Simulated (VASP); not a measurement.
# ScB2P3 (P3m1) in VASP: single point with PBE

Aim: the single point of ScB2P3 with PBE.

Program: VASP 6.6.1. These are calculated values, not measurements. Logs are shortened: lines on timing, memory, paths and dates and some standing lists are left out, and cuts for length are marked.

### Step 1. The cell of the first run

The structure is trigonal, space group P3m1 (No. 156). The conventional cell has a = 3.221 Å, b = 3.221 Å, c = 9.804 Å, α = 90.00°, β = 90.00°, γ = 120.00°. Within 3.5 Å of Sc (site symmetry 3m) lie 4 P at 2.65 to 2.69 Å and 6 Sc at 3.22 Å. B (site symmetry 3m) has 4 P at 1.97 to 1.98 Å within 2.6 Å. Within 2.6 Å of B (site symmetry 3m) lie 4 P at 1.93 to 1.97 Å. Within 2.6 Å of P (site symmetry 3m) lie 4 B at 1.97 Å. Within 2.7 Å of P (site symmetry 3m) lie 1 B at 1.93 Å and 3 Sc at 2.65 Å. Within 2.7 Å of P (site symmetry 3m) lie 3 B at 1.98 Å and 1 Sc at 2.69 Å.

The cell was generated, and may not be a known phase.

### Step 2. Single point, PBE

INCAR reads:

```
PREC     = Accurate       # precision mode
ENCUT    = 500            # plane-wave cutoff, eV
EDIFF    = 1E-6           # SCF threshold, eV
ISMEAR   = 0              # smearing method
SIGMA    = 0.2            # smearing width, eV
LREAL    = F              # projectors in reciprocal space
LASPH    = T              # aspherical terms in the spheres
NELM     = 120            # most SCF steps
ALGO     = Normal         # electronic algorithm
ISIF     = 2              # what is computed and relaxed
LWAVE    = F              # write WAVECAR
LCHARG   = F              # write CHGCAR
GGA      = PE             # functional
NBANDS   = 25             # bands
GGA_COMPAT= F
```

KPOINTS reads:

```
Automatic mesh
0
Gamma
  5 5 2
```

POSCAR reads:

```
ScB2P3
1.0
    3.2209300945      0.0000000000      0.0000000000
   -1.6104650472      2.7894072856      0.0000000000
    0.0000000000      0.0000000000      9.8041728655
Sc B P
1 2 3
Direct
    0.3333333333      0.6666666667      0.6950003546
    0.0000000000      0.0000000000      1.0376954986
    0.6666666667      0.3333333333      0.3061783437
    0.0000000000      0.0000000000      0.2384532838
    0.6666666667      0.3333333333      0.5029713656
    0.3333333333      0.6666666667      0.9697021838
```

Potentials or basis: VASP PAW PBE potentials, release 64 (Sc_sv, B, P).

Launch:

```
$ cat potpaw_PBE.64/Sc_sv/POTCAR potpaw_PBE.64/B/POTCAR potpaw_PBE.64/P/POTCAR > POTCAR
$ mpirun -np 1 vasp_std > vasp.out
```

OUTCAR:

```text
PREC = Accurate
   ENCUT = 500
   EDIFF = 1E-6
   ISMEAR = 0
   LREAL = F
   LASPH = T
   NELM = 120
   ISIF = 2
   GGA = PE

 ion  position               nearest neighbor table
   1  0.333  0.667  0.695-   5 2.65   5 2.65   5 2.65   6 2.69
   2  0.000  0.000  0.038-   4 1.97   6 1.98   6 1.98   6 1.98
   3  0.667  0.333  0.306-   5 1.93   4 1.97   4 1.97   4 1.97
   4  0.000  0.000  0.238-   2 1.97   3 1.97   3 1.97   3 1.97
   5  0.667  0.333  0.503-   3 1.93   1 2.65   1 2.65   1 2.65
   6  0.333  0.667  0.970-   2 1.98   2 1.98   2 1.98   1 2.69

  LATTYP: Found a hexagonal cell.
 ALAT       =     3.2209300945
 C/A-ratio  =     3.0438949551

  Lattice vectors:

 A1 = (   3.2209300945,   0.0000000000,   0.0000000000)
 A2 = (  -1.6104650472,   2.7894072856,   0.0000000000)
 A3 = (   0.0000000000,   0.0000000000,   9.8041728655)

Analysis of symmetry for initial positions (statically):
=====================================================================
 Subroutine PRICEL returns:
 Original cell was already a primitive cell.

 Routine SETGRP: Setting up the symmetry group for a
 hexagonal supercell.

 Subroutine GETGRP returns: Found  6 space group operations
 (whereof  6 operations were pure point group operations)
 out of a pool of 24 trial point group operations.

The static configuration has the point symmetry C_3v.

Analysis of symmetry for dynamics (positions and initial velocities):
=====================================================================
 Subroutine PRICEL returns:
 Original cell was already a primitive cell.

 Routine SETGRP: Setting up the symmetry group for a
 hexagonal supercell.

 Subroutine GETGRP returns: Found  6 space group operations
 (whereof  6 operations were pure point group operations)
 out of a pool of 24 trial point group operations.

The dynamic configuration has the point symmetry C_3v.

 Subroutine INISYM returns: Found  6 space group operations
 (whereof  6 operations are pure point group operations),
 and found     1 'primitive' translations

----------------------------------------------------------------------------------------

                                     Primitive cell

  volume of cell :      88.0855

  direct lattice vectors                    reciprocal lattice vectors
     3.220930094  0.000000000  0.000000000     0.310469327  0.179249550  0.000000000
    -1.610465047  2.789407286  0.000000000     0.000000000  0.358499099  0.000000000
     0.000000000  0.000000000  9.804172866     0.000000000  0.000000000  0.101997386

  length of vectors
     3.220930094  3.220930094  9.804172866     0.358499099  0.358499099  0.101997386

  position of ions in fractional coordinates (direct lattice)
     0.333333333  0.666666667  0.695000355
     0.000000000  0.000000000  0.037695499
     0.666666667  0.333333333  0.306178344
     0.000000000  0.000000000  0.238453284
     0.666666667  0.333333333  0.502971366
     0.333333333  0.666666667  0.969702184

  ion indices of the primitive-cell ions
   primitive index   ion index
                 1           1
                 2           2
                 3           3
                 4           4
                 5           5
                 6           6

----------------------------------------------------------------------------------------

 KPOINTS: Automatic mesh

Automatic generation of k-mesh.
 Grid dimensions read from file:
 generate k-points for:    5    5    2

 Generating k-lattice:

  Cartesian coordinates                     Fractional coordinates (reciprocal lattice)
     0.062093865  0.035849910  0.000000000     0.200000000  0.000000000  0.000000000
     0.000000000  0.071699820  0.000000000     0.000000000  0.200000000  0.000000000
     0.000000000  0.000000000  0.050998693     0.000000000  0.000000000  0.500000000

  Length of vectors
     0.071699820  0.071699820  0.050998693

  Shift w.r.t. Gamma in fractional coordinates (k-lattice)
     0.000000000  0.000000000  0.000000000

 Subroutine IBZKPT returns following result:
 ===========================================

 Found     10 irreducible k-points:

 Following reciprocal coordinates:
            Coordinates               Weight
  0.000000  0.000000  0.000000      1.000000
  0.200000 -0.000000  0.000000      6.000000
  0.400000 -0.000000  0.000000      6.000000
  0.200000  0.200000  0.000000      6.000000
  0.400000  0.200000  0.000000      6.000000
  0.000000  0.000000  0.500000      1.000000
  0.200000 -0.000000  0.500000      6.000000
  0.400000 -0.000000  0.500000      6.000000
  0.200000  0.200000  0.500000      6.000000
  0.400000  0.200000  0.500000      6.000000
   k-points           NKPTS =     10   k-points in BZ     NKDIM =     10   number of bands    NBANDS=     25
   number of dos      NEDOS =    301   number of ions     NIONS =      6
   total plane-waves  NPLWV =  41472
   dimension x,y,z NGX =    24 NGY =   24 NGZ =   72
   dimension x,y,z NGXF=    48 NGYF=   48 NGZF=  144
   ions per type =               1   2   3
   NGX,Y,Z   is equivalent  to a cutoff of  12.39, 12.39, 12.21 a.u.
   NGXF,Y,Z  is equivalent  to a cutoff of  24.77, 24.77, 24.42 a.u.
 SYSTEM =  unknown system
   PREC   = accura    normal or accurate (medium, high low for compatibility)
   ISTART =      0    job   : 0-new  1-cont  2-samecut
   ICHARG =      2    charge: 1-file 2-atom 10-const
   ISPIN  =      1    spin polarized calculation?
   LNONCOLLINEAR =      F non collinear calculations
   LSORBIT =      F    spin-orbit coupling
   LASPH  =      T    aspherical Exc in radial PAW
   ENCUT  =  500.0 eV  36.75 Ry    6.06 a.u.   5.87  5.87 17.88*2*pi/ulx,y,z
   NELM   =    120;   NELMIN=  2; NELMDL= -5     # of ELM steps
   EDIFF  = 0.1E-05   stopping-criterion for ELM
   LREAL  =      F    real-space projection
   EDIFFG = 0.1E-04   stopping-criterion for IOM
   NSW    =      0    number of steps for IOM
   IBRION =     -1    ionic relax: 0-MD 1-quasi-New 2-CG
   NFREE  =      0    steps in history (QN), initial steepest desc. (CG)
   ISIF   =      2    stress and relaxation
   ISYM   =      2    0-nonsym 1-usesym 2-fastsym
   POTIM  = 0.5000    time-step for ionic-motion
   TEBEG  =    0.0;   TEEND  =   0.0 temperature during run
   PSTRESS=    0.0 pullay stress
   NELECT =      32.0000    total number of electrons
   NUPDOWN=      -1.0000    fix difference up-down
   EMIN   =  10.00;   EMAX   =-10.00  energy-range for DOS
   EFERMI =   0.00;   METHOD = LEGACY
   ISMEAR =     0;   SIGMA  =   0.20  broadening in eV -4-tet -1-fermi 0-gaus
   EFERMI_NEDOS =   21; number of points for ismear=-14 and -15
   IALGO  =     38    algorithm
   IMIX   =      4    mixing-type and parameters
     AMIX     =   0.40;   BMIX     =  1.00
     AMIX_MAG =   1.60;   BMIX_MAG =  1.00
  volume/ion in A,a.u.               =      14.68        99.07
  Fermi-wavevector in a.u.,A,eV,Ry     =   1.168127  2.207440 18.565434  1.364521
  Thomas-Fermi vector in A             =   2.304618
   LORBIT       =      0    0 simple, 1 ext, 2 COOP (PROOUT), +10 PAW based schemes
   GGA     = PE    functional components
   LHFCALC =     F    Hartree Fock is set to
   AEXX    =    0.0000 exact exchange contribution
   IVDW    =     0    specifies the selected vdW correction
   LEPSILON=     F    determine dielectric tensor
   LRPA    =     F    only Hartree local field effects (RPA)
 non-spin polarized calculation
 Gauss-broadening in eV      SIGMA  =   0.20
  energy-cutoff  :      500.00
  volume of cell :       88.09
 maximum number of plane-waves:      2250
 NGX is ok and might be reduce to    24
   NGX = 11   NGY = 11   NGZ = 35

 number of electron      31.9999995 magnetization

 Free energy of the ion-electron system (eV)
  ---------------------------------------------------
  ext. energy  EPLUGINS =         0.00000000
  ---------------------------------------------------
  free energy    TOTEN  =       -37.49459689 eV

  energy without entropy =      -37.43922219  energy(sigma->0) =      -37.46690954

 E-fermi :   6.2598     XC(G=0): -10.5422

 val. band max:        6.2299361429   @ k =   0.2000  -0.0000   0.5000
 cond. band min:       6.3042730503   @ k =   0.2000   0.2000   0.5000
 fundamental gap:      0.0743369074
 Fermi energy:         6.2597921187

 k-point     1 :       0.0000    0.0000    0.0000
  band No.  band energies     occupation
      1     -43.0622      2.00000
      2     -21.6215      2.00000
      3     -21.6131      2.00000
      4     -21.6131      2.00000
      5      -8.4771      2.00000
      6      -6.8608      2.00000
[... 17 lines left out ...]
     24      10.8841      0.00000
     25      10.8841      0.00000

 k-point     2 :       0.2000   -0.0000    0.0000
  band No.  band energies     occupation
      1     -43.0451      2.00000
      2     -21.7435      2.00000
      3     -21.6426      2.00000
      4     -21.5977      2.00000
      5      -7.8547      2.00000
      6      -6.2626      2.00000
[... 17 lines left out ...]
     24      10.9031      0.00000
     25      12.1716      0.00000

 k-point     3 :       0.4000   -0.0000    0.0000
  band No.  band energies     occupation
      1     -43.0173      2.00000
      2     -21.9475      2.00000
      3     -21.6898      2.00000
      4     -21.5602      2.00000
      5      -6.1478      2.00000
      6      -4.7260      2.00000
[... 160 lines left out ...]
 k-point     9 :       0.2000    0.2000    0.5000
  band No.  band energies     occupation
      1     -43.0226      2.00000
      2     -21.8756      2.00000
      3     -21.7155      2.00000
      4     -21.5673      2.00000
      5      -6.6574      2.00000
      6      -5.2046      2.00000
[... 17 lines left out ...]
     24      11.7659      0.00000
     25      12.6015      0.00000

 k-point    10 :       0.4000    0.2000    0.5000
  band No.  band energies     occupation
      1     -43.0086      2.00000
      2     -21.9375      2.00000
      3     -21.7790      2.00000
      4     -21.5485      2.00000
      5      -5.0745      2.00000
      6      -4.1088      2.00000
[... 17 lines left out ...]
     24      11.4501      0.00000
     25      11.8266      0.00000

------------------------ aborting loop because EDIFF is reached ----------------------------------------

  FORCE on cell =-STRESS in cart. coord.  units (eV):
  Direction    XX          YY          ZZ          XY          YZ          ZX
  --------------------------------------------------------------------------------------
  -------------------------------------------------------------------------------------
  Total       -0.0014011     -0.0014011      0.2351598     -0.0000000      0.0000000      0.0000000
  in kB       -0.0254853     -0.0254853      4.2772970     -0.0000000      0.0000000      0.0000000
  external PRESSURE =       1.4087754 kB  Pullay stress =       0.0000000 kB

 VOLUME and BASIS-vectors are now :
 -----------------------------------------------------------------------------
  energy-cutoff  :      500.00
  volume of cell :       88.09
      direct lattice vectors                 reciprocal lattice vectors
     3.220930094  0.000000000  0.000000000     0.310469327  0.179249550  0.000000000
    -1.610465047  2.789407286  0.000000000     0.000000000  0.358499099  0.000000000
     0.000000000  0.000000000  9.804172866     0.000000000  0.000000000  0.101997386

 POSITION                                       TOTAL-FORCE (eV/Angst)
 -----------------------------------------------------------------------------------
     -0.00000      1.85960      6.81390        -0.000000      0.000000     -0.011447
      0.00000      0.00000      0.36957         0.000000     -0.000000     -0.003568
      1.61047      0.92980      3.00183         0.000000     -0.000000      0.066837
      0.00000      0.00000      2.33784         0.000000     -0.000000     -0.038367
      1.61047      0.92980      4.93122         0.000000     -0.000000     -0.079349
     -0.00000      1.85960      9.50713        -0.000000     -0.000000      0.065893
 -----------------------------------------------------------------------------------
    total drift:                                0.000000     -0.000000      0.000161

  FREE ENERGIE OF THE ION-ELECTRON SYSTEM (eV)
  ---------------------------------------------------
  free  energy   TOTEN  =       -37.4945968898 eV

  energy  without entropy=      -37.4392221881  energy(sigma->0) =      -37.46690954
```

Run time: 39 s. Hardware: 1 thread of Intel Xeon 8259CL, shared host; peak memory 0.19 GiB.

Results:

| Quantity | Value |
| --- | --- |
| Free energy | -37.4946 eV |
| Pressure | 0.1 GPa |
| Largest force | 0.079 eV/Å |
| Band gap on the k mesh | zero (bands 16 and 17 overlap by 0.82 eV) |

Forces in eV/Å, atoms in the order of the input:
```
Sc   0.000  0.000 -0.011
B    0.000  0.000 -0.004
B    0.000  0.000  0.067
P    0.000  0.000 -0.038
P    0.000  0.000 -0.079
P    0.000  0.000  0.066
```

Caveat: the k points lie up to 0.45 Å⁻¹ apart, too coarse for converged energies and pressures of a metal.

The gap in the log of VASP goes by the Fermi energy; the results here count the filled bands.